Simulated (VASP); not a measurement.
# SiGe in VASP: notebook

The runs below take SiGe through single point, with PBE+D3(BJ).

Program: VASP 6.6.1. These are calculated values, not measurements. Logs are shortened: lines on timing, memory, paths and dates and some standing lists are left out, and cuts for length are marked.

### Step 1. The cell of the first run

The cell holds a slab with vacuum, 4 atoms: a = 3.921 Å, b = 3.921 Å, c = 18.676 Å, α = 90.00°, β = 90.00°, γ = 120.00°.

### Step 2. Single point, PBE+D3(BJ)

Contents of INCAR:

```
SYSTEM = SiGe
PREC     = Accurate       ! precision mode
ENCUT    = 410            ! plane-wave cutoff, eV
EDIFF    = 1E-6           ! SCF threshold, eV
ISMEAR   = 0              ! smearing method
SIGMA    = 0.1            ! smearing width, eV
LREAL    = .FALSE.        ! projectors in reciprocal space
LASPH    = .TRUE.         ! aspherical terms in the spheres
NELM     = 120            ! most SCF steps
ALGO     = Normal         ! electronic algorithm
ISIF     = 2              ! what is computed and relaxed
LWAVE    = .FALSE.        ! write WAVECAR
LCHARG   = .FALSE.        ! write CHGCAR
LDIPOL   = .TRUE.       
IDIPOL   = 3            
DIPOL    = 0.5 0.5 0.385
GGA      = PE             ! functional
IVDW     = 12             ! dispersion correction
NBANDS   = 26             ! bands
GGA_COMPAT= .FALSE.      
NELMDL   = -8
```

Contents of KPOINTS:

```
Automatic mesh
0
G
  9 9 1
  0 0 0
```

Contents of POSCAR:

```
SiGe
1.0
    3.9206516688      0.0000000000      0.0000000000
   -1.9603258344      3.3953839446      0.0000000000
    0.0000000000      0.0000000000     18.6760188852
Si Ge
2 2
Direct
    0.3333333333      0.6666666667      0.2724354411
    0.0000000000      1.5000000000      0.5288075015
    0.6666666667      0.3333333333      0.2409507094
    0.3333333333      1.1666666667      0.4973227699
```

Potentials or basis: VASP PAW PBE potentials, release 64 (Si, Ge_d).

Started as:

```bash
> cat potpaw_PBE.64/Si/POTCAR potpaw_PBE.64/Ge_d/POTCAR > POTCAR
> mpirun -np 1 vasp_std > vasp.out
```

OUTCAR:

```text
SYSTEM = SiGe
   PREC = Accurate
   ENCUT = 410
   EDIFF = 1E-6
   ISMEAR = 0
   LREAL = .FALSE.
   LASPH = .TRUE.
   NELM = 120
   ISIF = 2
   GGA = PE
   IVDW = 12
   NELMDL = -8
 IVDW          = 12

 ion  position               nearest neighbor table
   1  0.333  0.667  0.272-   3 2.34   3 2.34   3 2.34
   2  0.000  0.500  0.529-   4 2.34   4 2.34   4 2.34
   3  0.667  0.333  0.241-   1 2.34   1 2.34   1 2.34
   4  0.333  0.167  0.497-   2 2.34   2 2.34   2 2.34

  LATTYP: Found a hexagonal cell.
 ALAT       =     3.9206516688
 C/A-ratio  =     4.7634986382

  Lattice vectors:

 A1 = (   3.9206516688,   0.0000000000,   0.0000000000)
 A2 = (  -1.9603258344,   3.3953839446,   0.0000000000)
 A3 = (   0.0000000000,   0.0000000000,  18.6760188852)

Analysis of symmetry for initial positions (statically):
=====================================================================
 Subroutine PRICEL returns:
 Original cell was already a primitive cell.

 Routine SETGRP: Setting up the symmetry group for a
 hexagonal supercell.

 Subroutine GETGRP returns: Found  2 space group operations
 (whereof  2 operations were pure point group operations)
 out of a pool of 24 trial point group operations.

The static configuration has the point symmetry C_1h.

Analysis of symmetry for dynamics (positions and initial velocities):
=====================================================================
 Subroutine PRICEL returns:
 Original cell was already a primitive cell.

 Routine SETGRP: Setting up the symmetry group for a
 hexagonal supercell.

 Subroutine GETGRP returns: Found  2 space group operations
 (whereof  2 operations were pure point group operations)
 out of a pool of 24 trial point group operations.

The dynamic configuration has the point symmetry C_1h.

 Subroutine INISYM returns: Found  2 space group operations
 (whereof  2 operations are pure point group operations),
 and found     1 'primitive' translations

----------------------------------------------------------------------------------------

                                     Primitive cell

  volume of cell :     248.6174

  direct lattice vectors                    reciprocal lattice vectors
     3.920651669  0.000000000  0.000000000     0.255059639  0.147258751  0.000000000
    -1.960325834  3.395383945  0.000000000     0.000000000  0.294517503  0.000000000
     0.000000000  0.000000000 18.676018885     0.000000000  0.000000000  0.053544602

  length of vectors
     3.920651669  3.920651669 18.676018885     0.294517503  0.294517503  0.053544602

  position of ions in fractional coordinates (direct lattice)
     0.333333333  0.666666667  0.272435441
     0.000000000  0.500000000  0.528807501
     0.666666667  0.333333333  0.240950709
     0.333333333  0.166666667  0.497322770

  ion indices of the primitive-cell ions
   primitive index   ion index
                 1           1
                 2           2
                 3           3
                 4           4

----------------------------------------------------------------------------------------

 KPOINTS: Automatic mesh

Automatic generation of k-mesh.
 Grid dimensions read from file:
 generate k-points for:    9    9    1

 Generating k-lattice:

  Cartesian coordinates                     Fractional coordinates (reciprocal lattice)
     0.028339960  0.016362083  0.000000000     0.111111111  0.000000000  0.000000000
     0.000000000  0.032724167  0.000000000     0.000000000  0.111111111  0.000000000
     0.000000000  0.000000000  0.053544602     0.000000000  0.000000000  1.000000000

  Length of vectors
     0.032724167  0.032724167  0.053544602

  Shift w.r.t. Gamma in fractional coordinates (k-lattice)
     0.000000000  0.000000000  0.000000000

 Subroutine IBZKPT returns following result:
 ===========================================

 Found     25 irreducible k-points:

 Following reciprocal coordinates:
            Coordinates               Weight
  0.000000  0.000000  0.000000      1.000000
  0.111111  0.000000  0.000000      2.000000
  0.000000  0.111111  0.000000      4.000000
  0.222222 -0.000000  0.000000      2.000000
  0.000000  0.222222  0.000000      4.000000
  0.333333  0.000000  0.000000      2.000000
[... 16 lines left out ...]
 -0.222222 -0.444444  0.000000      4.000000
  0.444444  0.333333  0.000000      4.000000
   k-points           NKPTS =     25   k-points in BZ     NKDIM =     25   number of bands    NBANDS=     26
   number of dos      NEDOS =    301   number of ions     NIONS =      4
   total plane-waves  NPLWV =  98784
   dimension x,y,z NGX =    28 NGY =   28 NGZ =  126
   dimension x,y,z NGXF=    56 NGYF=   56 NGZF=  252
   ions per type =               2   2
   NGX,Y,Z   is equivalent  to a cutoff of  11.87, 11.87, 11.22 a.u.
   NGXF,Y,Z  is equivalent  to a cutoff of  23.75, 23.75, 22.43 a.u.
 SYSTEM =  SiGe
   PREC   = accura    normal or accurate (medium, high low for compatibility)
   ISTART =      0    job   : 0-new  1-cont  2-samecut
   ICHARG =      2    charge: 1-file 2-atom 10-const
   ISPIN  =      1    spin polarized calculation?
   LNONCOLLINEAR =      F non collinear calculations
   LSORBIT =      F    spin-orbit coupling
   LASPH  =      T    aspherical Exc in radial PAW
   ENCUT  =  410.0 eV  30.13 Ry    5.49 a.u.   6.47  6.47 30.83*2*pi/ulx,y,z
   NELM   =    120;   NELMIN=  2; NELMDL= -8     # of ELM steps
   EDIFF  = 0.1E-05   stopping-criterion for ELM
   LREAL  =      F    real-space projection
   EDIFFG = 0.1E-04   stopping-criterion for IOM
   NSW    =      0    number of steps for IOM
   IBRION =     -1    ionic relax: 0-MD 1-quasi-New 2-CG
   NFREE  =      0    steps in history (QN), initial steepest desc. (CG)
   ISIF   =      2    stress and relaxation
   ISYM   =      2    0-nonsym 1-usesym 2-fastsym
   POTIM  = 0.5000    time-step for ionic-motion
   TEBEG  =    0.0;   TEEND  =   0.0 temperature during run
   PSTRESS=    0.0 pullay stress
   NELECT =      36.0000    total number of electrons
   NUPDOWN=      -1.0000    fix difference up-down
   EMIN   =  10.00;   EMAX   =-10.00  energy-range for DOS
[... 5 lines left out ...]
     AMIX     =   0.40;   BMIX     =  1.00
     AMIX_MAG =   1.60;   BMIX_MAG =  1.00
  volume/ion in A,a.u.               =      62.15       419.44
  Fermi-wavevector in a.u.,A,eV,Ry     =   0.859670  1.624541 10.055151  0.739033
  Thomas-Fermi vector in A             =   1.977060
   LORBIT       =      0    0 simple, 1 ext, 2 COOP (PROOUT), +10 PAW based schemes
   GGA     = PE    functional components
   LHFCALC =     F    Hartree Fock is set to
   AEXX    =    0.0000 exact exchange contribution
   IVDW    =    12    specifies the selected vdW correction
   LEPSILON=     F    determine dielectric tensor
   LRPA    =     F    only Hartree local field effects (RPA)
 non-spin polarized calculation
 Gauss-broadening in eV      SIGMA  =   0.10
  energy-cutoff  :      410.00
  volume of cell :      248.62
 maximum number of plane-waves:      4741
 NGX is ok and might be reduce to    28
   NGX = 13   NGY = 13   NGZ = 61

 number of electron      35.9999985 magnetization

 dipolmoment           0.000000      0.000000      0.009076 electrons x Angstroem

 Free energy of the ion-electron system (eV)
  ---------------------------------------------------
  ext. energy  EPLUGINS =         0.00000000
  ---------------------------------------------------
  free energy    TOTEN  =       -17.55468859 eV

  energy without entropy =      -17.55454024  energy(sigma->0) =      -17.55461442

 E-fermi :  -1.1598     XC(G=0):  -4.3764

 val. band max:       -1.3349266680   @ k =   0.3333   0.3333   0.0000
 cond. band min:      -0.9811673419   @ k =   0.3333   0.3333   0.0000
 fundamental gap:      0.3537593260
 Fermi energy:        -1.1597762989

 k-point     1 :       0.0000    0.0000    0.0000
  band No.  band energies     occupation
      1     -25.5616      2.00000
      2     -25.5471      2.00000
      3     -25.5297      2.00000
      4     -25.5297      2.00000
      5     -25.5147      2.00000
      6     -25.5146      2.00000
[... 18 lines left out ...]
     25       2.3833      0.00000
     26       2.3855      0.00000

 k-point     2 :       0.1111    0.0000    0.0000
  band No.  band energies     occupation
      1     -25.5608      2.00000
      2     -25.5463      2.00000
      3     -25.5301      2.00000
      4     -25.5297      2.00000
      5     -25.5151      2.00000
      6     -25.5147      2.00000
[... 18 lines left out ...]
     25       2.8765      0.00000
     26       2.9131      0.00000

 k-point     3 :       0.0000    0.1111    0.0000
  band No.  band energies     occupation
      1     -25.5608      2.00000
      2     -25.5463      2.00000
      3     -25.5302      2.00000
      4     -25.5297      2.00000
      5     -25.5152      2.00000
      6     -25.5146      2.00000
[... 18 lines left out ...]
     25       2.8844      0.00000
     26       2.9067      0.00000

 k-point     4 :       0.2222   -0.0000    0.0000
  band No.  band energies     occupation
      1     -25.5589      2.00000
      2     -25.5444      2.00000
      3     -25.5313      2.00000
      4     -25.5297      2.00000
      5     -25.5162      2.00000
      6     -25.5148      2.00000
[... 18 lines left out ...]
     25       3.9580      0.00000
     26       4.0926      0.00000
[... 496 lines left out ...]
      1     -25.5545      2.00000
      2     -25.5400      2.00000
      3     -25.5332      2.00000
      4     -25.5306      2.00000
      5     -25.5182      2.00000
      6     -25.5156      2.00000
[... 18 lines left out ...]
     25       4.5649      0.00000
     26       5.4167      0.00000

 k-point    23 :      -0.2222   -0.4444    0.0000
  band No.  band energies     occupation
      1     -25.5545      2.00000
      2     -25.5400      2.00000
      3     -25.5332      2.00000
      4     -25.5306      2.00000
      5     -25.5182      2.00000
      6     -25.5156      2.00000
[... 18 lines left out ...]
     25       4.5081      0.00000
     26       5.3992      0.00000

 k-point    24 :       0.4444    0.3333    0.0000
  band No.  band energies     occupation
      1     -25.5545      2.00000
      2     -25.5400      2.00000
      3     -25.5332      2.00000
      4     -25.5306      2.00000
      5     -25.5182      2.00000
      6     -25.5156      2.00000
[... 18 lines left out ...]
     25       4.5718      0.00000
     26       5.3792      0.00000

 [... further k-points ...]

------------------------ aborting loop because EDIFF is reached ----------------------------------------

 vacuum level on the upper side and lower side of the slab       (xc-potential included)        -0.120        -0.216

 Edisp (eV)   -0.84933

 E8    (eV) :    -0.3739

  FORCE on cell =-STRESS in cart. coord.  units (eV):
  Direction    XX          YY          ZZ          XY          YZ          ZX
  --------------------------------------------------------------------------------------
  -------------------------------------------------------------------------------------
  Total      -0.28185    -0.30168    -0.77662     0.01717    -0.01279    -0.02216
  in kB      -1.81631    -1.94411    -5.00484     0.11067    -0.08244    -0.14279
  external pressure =       -2.92 kB  Pullay stress =        0.00 kB

 VOLUME and BASIS-vectors are now :
 -----------------------------------------------------------------------------
  energy-cutoff  :      410.00
  volume of cell :      248.62
      direct lattice vectors                 reciprocal lattice vectors
     3.920651669  0.000000000  0.000000000     0.255059639  0.147258751  0.000000000
    -1.960325834  3.395383945  0.000000000     0.000000000  0.294517503  0.000000000
     0.000000000  0.000000000 18.676018885     0.000000000  0.000000000  0.053544602

 POSITION                                       TOTAL-FORCE (eV/Angst)
 -----------------------------------------------------------------------------------
     -0.00000      2.26359      5.08801        -0.004419     -0.002551      0.101890
     -0.98016      1.69769      9.87602        -0.005358     -0.003093     -0.041684
      1.96033      1.13179      4.50000         0.007839      0.004526      0.041555
      0.98016      0.56590      9.28801         0.001938      0.001119     -0.101761
 -----------------------------------------------------------------------------------
    total drift:                               -0.000017     -0.000010     -0.000250

  FREE ENERGIE OF THE ION-ELECTRON SYSTEM (eV)
  ---------------------------------------------------
  free  energy   TOTEN  =       -18.4040143926 eV

  energy  without entropy=      -18.4038660385  energy(sigma->0) =      -18.40394022

 vacuum level on the upper side and lower side of the slab         3.337         3.248
```

Wall time 99 s (1 thread of Intel Xeon 6975P-C (Granite Rapids), shared host); peak memory 0.35 GiB.

What came out:

| Property | Result |
| --- | --- |
| Free energy | -18.4040 eV |
| Largest force | 0.102 eV/Å |
| Band gap on the k mesh | 0.35 eV, direct |
| Dispersion energy per atom | -0.212 eV |

Forces in eV/Å, atoms in the order of the input:
```
Si  -0.004 -0.003  0.102
Si  -0.005 -0.003 -0.042
Ge   0.008  0.005  0.042
Ge   0.002  0.001 -0.102
```

Levels at points of the mesh, in eV from the valence-band top:
```csv
k point,band 14,band 15,band 16,band 17,band 18,band 19,band 20,band 21,band 22,band 23
"(0.00, 0.00, 0.00)",-2.82,-0.63,-0.63,-0.60,-0.60,1.45,1.46,2.28,3.44,3.69
```

(Part 1 of 2 ends here.)
